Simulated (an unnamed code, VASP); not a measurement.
# H4C: VASP beside the unnamed code

The input POSCAR:

```
H4C
1.0
   -2.2526877391      2.2526877391      2.2526877391
    2.2526877391     -2.2526877391      2.2526877391
    2.2526877391      2.2526877391     -2.2526877391
H C
4 1
Direct
    0.0000000000      0.0000000000      0.7209276364
    0.7209276364      0.0000000000      0.0000000000
    0.0000000000      0.7209276364      0.0000000000
    0.2790723636      0.2790723636      0.2790723636
    0.0000000000      0.0000000000      0.0000000000
```

Contents of INCAR.step1:

```
PREC = Accurate
ENCUT = 520
EDIFF = 1E-5
ISMEAR = 0
SIGMA = 0.01
LREAL = F
LASPH = T
NELM = 60
ALGO = Normal
ISIF = 2
LWAVE = T
GGA = PE
NBANDS = 12
```

Contents of INCAR.step2:

```
PREC = Accurate
ENCUT = 520
EDIFF = 1E-6
ISMEAR = 0
SIGMA = 0.01
LREAL = F
LASPH = T
NELM = 60
ALGO = Normal
ISIF = 2
LWAVE = F
LCHARG = T
GGA = PE
LHFCALC = T
HFSCREEN = 0.2079
PRECFOCK = Fast
LELF = T
LVHAR = T
ISTART = 1
NBANDS = 12
```

The input KPOINTS:

```
regular mesh
0
Gamma
  4 4 4
```

Input for the unnamed code:

```yaml
crystal:
  lattice:
    - [-2.2526877391, 2.2526877391, 2.2526877391]
    - [2.2526877391, -2.2526877391, 2.2526877391]
    - [2.2526877391, 2.2526877391, -2.2526877391]
  atoms:
    - { symbol: H, position: [0.0, 0.0, 0.7209276364] }
    - { symbol: H, position: [0.7209276364, 0.0, 0.0] }
    - { symbol: H, position: [0.0, 0.7209276364, 0.0] }
    - { symbol: H, position: [0.2790723636, 0.2790723636, 0.2790723636] }
    - { symbol: C, position: [0.0, 0.0, 0.0] }
kpoints:
  mp_grid: { grid: [4, 4, 4] }
  band_path:
    path:
      - [0.0, 0.0, 0.0]
      - [0.5, -0.5, 0.5]
      - [0.0, 0.0, 0.5]
      - [0.25, 0.25, 0.25]
    npoints: 1
hamiltonian:
  xc: hse06
scf:
  occupations: { method: fixed }
  n_extra_bands: 5
output:
  forces: true
  stress: true
  eigenvalues: true
```

Alike in both runs: task single point; functional HSE06; k mesh 4 × 4 × 4; no spin polarisation.

|  | VASP | unnamed code |
| --- | --- | --- |
| version | VASP 6.6.1 | unnamed code |
| potentials or method | VASP PAW PBE potentials, release 64 (H, C) | plane waves, PAW |
| plane-wave cutoff (eV) | 520 | 420 |
| occupations | gaussian, width 0.01 eV | fixed |
| valence electrons in the cell | 8 | 8 |

The unnamed code gave:

```
gap on the k mesh at the Fermi level (eV) : 9.46
pressure (GPa)                            : 0.7
rms of the force components (eV/Å)        : 0.021
```

Task: Estimate VASP's values.

Result: gap on the k mesh at the Fermi level (eV): 9.46; pressure (GPa): 0.6; rms of the force components (eV/Å): 0.005.

Atom by atom the forces differ by 0.016 eV/Å (rms over components). The unnamed code's warnings: stress exchange threshold loose, stress scf threshold loose.

The k mesh is coarse, so the values compare programs but aren't converged.

Run times:

|  | VASP | unnamed code |
| --- | --- | --- |
| wall time | not given | 5 s |
| run on | 1 core | 4 threads |
| processor | AMD EPYC 7R13 (Zen 3) | Arm Neoverse V1 |
| launch command | `mpirun -np 1 vasp_std > vasp.out` | `dft run input.yaml --threads 4 --pin off --max-ram 4608MiB --backend cpu --events-out ev --progress --plain --runs-dir out` |

Each time is that of a single run on a host shared with other jobs, which can slow it. A time includes anything else that the run computed. The unnamed code was a development build.
